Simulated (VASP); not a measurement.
Crystal: Li3Ta2O.

```
CELL_PARAMETERS angstrom
2.54781 1.47098 3.32886
-2.54781 1.47098 3.32886
0.00000 -2.94195 3.32886
ATOMIC_POSITIONS crystal
Li 0.50000 0.50000 0.00000
Li 0.00000 0.50000 0.50000
Li 0.50000 0.00000 0.50000
Ta 0.18072 0.18072 0.18072
Ta 0.81928 0.81928 0.81928
O 0.50000 0.50000 0.50000
```

The cell was generated, and may not be a known phase.

```yaml
Program: VASP 6.6.1
Task: relaxation of cell and atoms
Functional: PBE
Potentials_or_basis: VASP PAW PBE potentials, release 64 (Li_sv, Ta_pv, O)
Cutoff: 600 eV
k_mesh: 6 × 6 × 6
Occupations: gaussian, width 0.1 eV
Spin: no spin polarisation
```

At the start: pressure 12.8 GPa; volume 12.48 Å³/atom.

**Question.** How do energy, volume and symmetry change on relaxing?

**Answer.** Over 10 steps the energy falls by 1143.1 meV/atom and the volume is 12.74 Å³/atom (+2.1 %); space group R-3m (No. 166, to 0.1 Å) before and after.

Step by step:
| step | energy change (eV) | largest force (eV/Å) | pressure (GPa) | volume (Å³) |
| --- | --- | --- | --- | --- |
| 1 | 0.0000 | 8.9259 | 12.83 | 74.85 |
| 2 | -5.9037 | 3.0091 | -7.34 | 86.07 |
| 3 | -6.2500 | 1.4665 | -10.07 | 88.97 |
| 4 | -6.2792 | 1.0796 | -10.68 | 89.89 |
| 5 | -6.8285 | 0.5507 | -0.56 | 77.98 |
| 6 | -6.8300 | 0.4395 | -1.23 | 78.52 |
| 7 | -6.8508 | 0.1260 | -0.50 | 77.48 |
| 8 | -6.8536 | 0.0595 | -0.05 | 76.94 |
| 9 | -6.8567 | 0.0311 | 0.05 | 76.74 |
| 10 | -6.8583 | 0.0147 | 0.21 | 76.45 |

Final structure:
```yaml
crystal:
  lattice:
    - [2.45812, 1.41920, 3.65220]
    - [-2.45812, 1.41920, 3.65220]
    - [0.00000, -2.83839, 3.65220]
  atoms:
    - { symbol: Li, position: [0.50000, 0.50000, 0.00000] }
    - { symbol: Li, position: [0.00000, 0.50000, 0.50000] }
    - { symbol: Li, position: [0.50000, 0.00000, 0.50000] }
    - { symbol: Ta, position: [0.11972, 0.11972, 0.11972] }
    - { symbol: Ta, position: [0.88028, 0.88028, 0.88028] }
    - { symbol: O, position: [0.50000, 0.50000, 0.50000] }
```

Caveat: the cutoff is under 1.25 times the usual one of these potentials, so pressure, stress and relaxed cells hold a basis-set (Pulay) error.

Time and hardware: the PBE cell relaxation behind this (6 atoms in its input) took 3.7 min of wall time on one MPI rank of Intel Xeon 6975P-C (Granite Rapids). Launch command: `mpirun -np 1 vasp_std > vasp.out`. The host was shared, so the time is rough.
